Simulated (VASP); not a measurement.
# Sr in VASP: further runs

Sr is run at these levels: PBEsol; tasks: single point.

All numbers are computed with VASP 6.6.1; they aren't measurements. Logs are shortened: lines on timing, memory, paths and dates and some standing lists are left out, and cuts for length are marked.

## 1. The cell of the first run

It takes space group I4/mmm (No. 139, tetragonal). Conventional cell: a = 4.303 Å, b = 4.303 Å, c = 5.933 Å, α = 90.00°, β = 90.00°, γ = 90.00°. Sr (site symmetry 4/mmm) has 12 Sr at 4.25 to 4.30 Å within 5.6 Å.

## 2. Single point, PBEsol (strain +0.000 along x and y, -0.025 along z)

The input, INCAR:

```
PREC     = Accurate       # precision mode
ENCUT    = 500            # plane-wave cutoff, eV
EDIFF    = 1E-6           # SCF threshold, eV
ISMEAR   = 0              # smearing method
SIGMA    = 0.03           # smearing width, eV
LREAL    = False          # projectors in reciprocal space
LASPH    = True           # aspherical terms in the spheres
NELM     = 120            # most SCF steps
ALGO     = Normal         # electronic algorithm
ISIF     = 2              # what is computed and relaxed
LWAVE    = False          # write WAVECAR
LCHARG   = False          # write CHGCAR
GGA      = PS             # functional
NBANDS   = 11             # bands
GGA_COMPAT= False
```

The input, KPOINTS:

```
regular mesh
0
Gamma
  10 10 10
```

The input, POSCAR:

```
Sr
1.0
    0.0000000000      3.0423500000      2.9662912500
    3.0423500000      0.0000000000      2.9662912500
    3.0423500000      3.0423500000      0.0000000000
Sr
1
Direct
    0.0000000000      0.0000000000      0.0000000000
```

Potentials or basis: VASP PAW PBE potentials, release 64 (Sr_sv).

Launch:

```
> cat potpaw_PBE.64/Sr_sv/POTCAR > POTCAR
> mpirun -np 1 vasp_std > vasp.out
```

OUTCAR:

```text
PREC = Accurate
   ENCUT = 500
   EDIFF = 1E-6
   ISMEAR = 0
   LREAL = False
   LASPH = True
   NELM = 120
   ISIF = 2
   GGA = PS

 ion  position               nearest neighbor table
   1  0.000  0.000  0.000-

  LATTYP: Found a body centered tetragonal cell.
 ALAT       =     4.3025326315
 C/A-ratio  =     1.3788582233

  Lattice vectors:

 A1 = (   0.0000000000,  -3.0423500000,  -2.9662912500)
 A2 = (   0.0000000000,   3.0423500000,  -2.9662912500)
 A3 = (   3.0423500000,   0.0000000000,   2.9662912500)

Analysis of symmetry for initial positions (statically):
=====================================================================
 Subroutine PRICEL returns:
 Original cell was already a primitive cell.

 Routine SETGRP: Setting up the symmetry group for a
 body centered tetragonal supercell.

 Subroutine GETGRP returns: Found 16 space group operations
 (whereof 16 operations were pure point group operations)
 out of a pool of 16 trial point group operations.

The static configuration has the point symmetry D_4h.

Analysis of symmetry for dynamics (positions and initial velocities):
=====================================================================
 Subroutine PRICEL returns:
 Original cell was already a primitive cell.

 Routine SETGRP: Setting up the symmetry group for a
 body centered tetragonal supercell.

 Subroutine GETGRP returns: Found 16 space group operations
 (whereof 16 operations were pure point group operations)
 out of a pool of 16 trial point group operations.

The dynamic configuration has the point symmetry D_4h.

 Subroutine INISYM returns: Found 16 space group operations
 (whereof 16 operations are pure point group operations),
 and found     1 'primitive' translations

----------------------------------------------------------------------------------------

                                     Primitive cell

  volume of cell :      54.9114

  direct lattice vectors                    reciprocal lattice vectors
     0.000000000  3.042350000  2.966291250    -0.164346640  0.164346640  0.168560656
     3.042350000  0.000000000  2.966291250     0.164346640 -0.164346640  0.168560656
     3.042350000  3.042350000  0.000000000     0.164346640  0.164346640 -0.168560656

  length of vectors
     4.249091350  4.249091350  4.302532631     0.287110312  0.287110312  0.287110312

  position of ions in fractional coordinates (direct lattice)
[... 81 lines left out ...]
   IBRION =     -1    ionic relax: 0-MD 1-quasi-New 2-CG
   NFREE  =      0    steps in history (QN), initial steepest desc. (CG)
   ISIF   =      2    stress and relaxation
   ISYM   =      2    0-nonsym 1-usesym 2-fastsym
   POTIM  = 0.5000    time-step for ionic-motion
   TEBEG  =    0.0;   TEEND  =   0.0 temperature during run
   PSTRESS=    0.0 pullay stress
   NELECT =      10.0000    total number of electrons
   NUPDOWN=      -1.0000    fix difference up-down
   EMIN   =  10.00;   EMAX   =-10.00  energy-range for DOS
   EFERMI =   0.00;   METHOD = LEGACY
   ISMEAR =     0;   SIGMA  =   0.03  broadening in eV -4-tet -1-fermi 0-gaus
   EFERMI_NEDOS =   21; number of points for ismear=-14 and -15
   IALGO  =     38    algorithm
   IMIX   =      4    mixing-type and parameters
     AMIX     =   0.40;   BMIX     =  1.00
     AMIX_MAG =   1.60;   BMIX_MAG =  1.00
  volume/ion in A,a.u.               =      54.91       370.56
  Fermi-wavevector in a.u.,A,eV,Ry     =   0.927942  1.753556 11.715653  0.861076
  Thomas-Fermi vector in A             =   2.054065
   LORBIT       =      0    0 simple, 1 ext, 2 COOP (PROOUT), +10 PAW based schemes
   GGA     = PS    functional components
   LHFCALC =     F    Hartree Fock is set to
   AEXX    =    0.0000 exact exchange contribution
   IVDW    =     0    specifies the selected vdW correction
   LEPSILON=     F    determine dielectric tensor
   LRPA    =     F    only Hartree local field effects (RPA)
 non-spin polarized calculation
 Gauss-broadening in eV      SIGMA  =   0.03
  energy-cutoff  :      500.00
  volume of cell :       54.91
 maximum number of plane-waves:      1419
   NGX = 15   NGY = 15   NGZ = 15

 number of electron      10.0000000 magnetization

 Free energy of the ion-electron system (eV)
  ---------------------------------------------------
  ext. energy  EPLUGINS =         0.00000000
  ---------------------------------------------------
  free energy    TOTEN  =        -1.83192846 eV

  energy without entropy =       -1.83063703  energy(sigma->0) =       -1.83128274

 E-fermi :   1.5288     XC(G=0):  -7.4356

 val. band max:        1.5218689790   @ k =  -0.4000   0.0000   0.3000
 cond. band min:       1.5361980030   @ k =  -0.3000   0.4000   0.2000
 fundamental gap:      0.0143290240
 Fermi energy:         1.5288076409

 k-point     1 :       0.0000    0.0000    0.0000
  band No.  band energies     occupation
      1     -35.0313      2.00000
      2     -16.9332      2.00000
      3     -16.9332      2.00000
      4     -16.9308      2.00000
      5      -2.1602      2.00000
      6       3.7946      0.00000
      7       3.7946      0.00000
      8       3.9256      0.00000
      9       5.2049      0.00000
     10       5.4127      0.00000
     11       8.6259      0.00000
[... 309 lines left out ...]
 k-point    24 :       0.4000    0.3000    0.0000
  band No.  band energies     occupation
      1     -35.0153      2.00000
      2     -17.0853      2.00000
      3     -16.9984      2.00000
      4     -16.9938      2.00000
      5       0.1809      2.00000
      6       2.0948      0.00000
      7       2.9259      0.00000
      8       4.9000      0.00000
      9       5.2609      0.00000
     10       6.2524      0.00000
     11       7.9283      0.00000

 [... further k-points ...]

------------------------ aborting loop because EDIFF is reached ----------------------------------------

  FORCE on cell =-STRESS in cart. coord.  units (eV):
  Direction    XX          YY          ZZ          XY          YZ          ZX
  --------------------------------------------------------------------------------------
  -------------------------------------------------------------------------------------
  Total       -0.2390240     -0.2390240     -0.2148852      0.0000000      0.0000000     -0.0000000
  in kB       -6.9741297     -6.9741297     -6.2698196      0.0000000      0.0000000     -0.0000000
  external PRESSURE =      -6.7393597 kB  Pullay stress =       0.0000000 kB

 VOLUME and BASIS-vectors are now :
 -----------------------------------------------------------------------------
  energy-cutoff  :      500.00
  volume of cell :       54.91
      direct lattice vectors                 reciprocal lattice vectors
     0.000000000  3.042350000  2.966291250    -0.164346640  0.164346640  0.168560656
     3.042350000  0.000000000  2.966291250     0.164346640 -0.164346640  0.168560656
     3.042350000  3.042350000  0.000000000     0.164346640  0.164346640 -0.168560656

 POSITION                                       TOTAL-FORCE (eV/Angst)
 -----------------------------------------------------------------------------------
      0.00000      0.00000      0.00000        -0.000000     -0.000000      0.000000
 -----------------------------------------------------------------------------------
    total drift:                                0.000000      0.000000     -0.000000

  FREE ENERGIE OF THE ION-ELECTRON SYSTEM (eV)
  ---------------------------------------------------
  free  energy   TOTEN  =        -1.8319284559 eV

  energy  without entropy=       -1.8306370279  energy(sigma->0) =       -1.83128274
```

stdout:

```text
POSCAR found type information on POSCAR Sr
 POSCAR found :  1 types and       1 ions
 scaLAPACK will be used
 -----------------------------------------------------------------------------
|                                                                             |
|                                                                             |
|     You enforced a specific xc type in the INCAR file but a different       |
|     I HOPE YOU KNOW WHAT YOU ARE DOING!                                     |
|                                                                             |
 -----------------------------------------------------------------------------

 LDA part: xc-table for (Slater+PW92), standard interpolation
 POSCAR, INCAR and KPOINTS ok, starting setup
 FFT: planning ... GRIDC
 FFT: planning ... GRID_SOFT
 FFT: planning ... GRID
 WAVECAR not read
 entering main loop
```

Run time: 25 s. Hardware: 1 thread of Intel Xeon 8481C, shared host; peak memory 0.21 GiB.

What came out:

* Free energy: -1.8319 eV
* Pressure: -0.7 GPa
* Band gap on the k mesh: zero (bands 5 and 6 overlap by 0.04 eV)

Levels at points of the mesh, in eV from the Fermi level:
| k point | band 2 | band 3 | band 4 | band 5 | band 6 | band 7 | band 8 | band 9 |
| --- | --- | --- | --- | --- | --- | --- | --- | --- |
| (0.00, 0.00, 0.00) | -18.46 | -18.46 | -18.46 | -3.69 | 2.27 | 2.27 | 2.40 | 3.68 |
| (0.50, 0.00, 0.00) | -18.66 | -18.49 | -18.48 | -1.17 | 0.05 | 2.07 | 2.24 | 4.78 |
| (0.50, 0.50, 0.00) | -18.65 | -18.54 | -18.54 | -0.63 | 0.27 | 1.18 | 4.83 | 5.14 |
| (0.50, 0.00, 0.50) | -18.65 | -18.54 | -18.53 | -0.70 | 0.33 | 0.96 | 4.83 | 5.06 |

Caveat: the cell differs from its parent crystal (strain +0.000 along x and y, -0.025 along z); the PAW data sets were made with another functional, which shifts forces and pressure a little.

## 3. Single point, PBEsol (strain -0.025 along x and y, -0.025 along z)

The input, INCAR:

```
  ALGO = Normal
  EDIFF = 1E-6
  ENCUT = 500
  GGA = PS
  GGA_COMPAT = F
  ISIF = 2
  ISMEAR = 0
  LASPH = T
  LCHARG = F
  LREAL = F
  LWAVE = F
  NBANDS = 11
  NELM = 120
  PREC = Accurate
  SIGMA = 0.03
```

The input, KPOINTS:

```
k-points
0
Gamma
  10 10 10
```

The input, POSCAR:

```
Sr
1.0
    0.0000000000      2.9662912500      2.9662912500
    2.9662912500      0.0000000000      2.9662912500
    2.9662912500      2.9662912500      0.0000000000
Sr
1
Direct
    0.0000000000      0.0000000000      0.0000000000
```

Potentials or basis: VASP PAW PBE potentials, release 64 (Sr_sv).

Launch:

```
> cat potpaw_PBE.64/Sr_sv/POTCAR > POTCAR
> mpirun -np 1 vasp_std > vasp.out
```

Wall time 15 s (1 thread of Intel Xeon 8481C, shared host); peak memory 0.18 GiB.

It converged, with:

* Free energy: -1.8389 eV
* Pressure: -0.1 GPa
* Band gap on the k mesh: zero (bands 5 and 6 overlap by 0.02 eV)

Levels at points of the mesh, in eV from the Fermi level:
```
           k point  band 1  band 2  band 3  band 4  band 5  band 6  band 7  band 8  band 9  band 10
(0.00, 0.00, 0.00)  -36.45  -18.35  -18.35  -18.35   -3.76    2.37    2.37    2.37    3.93     3.93
(0.50, 0.00, 0.00)  -36.44  -18.58  -18.38  -18.38   -1.19    0.12    2.20    2.20    5.04     5.04
(0.50, 0.50, 0.00)  -36.43  -18.57  -18.43  -18.43   -0.72    0.27    1.15    5.05    5.37     5.37
```

Caveat: the cell differs from its parent crystal (strain -0.025 along x and y, -0.025 along z); the PAW data sets were made with another functional, which shifts forces and pressure a little.

The gap in the log of VASP goes by the Fermi energy; the results here count the filled bands.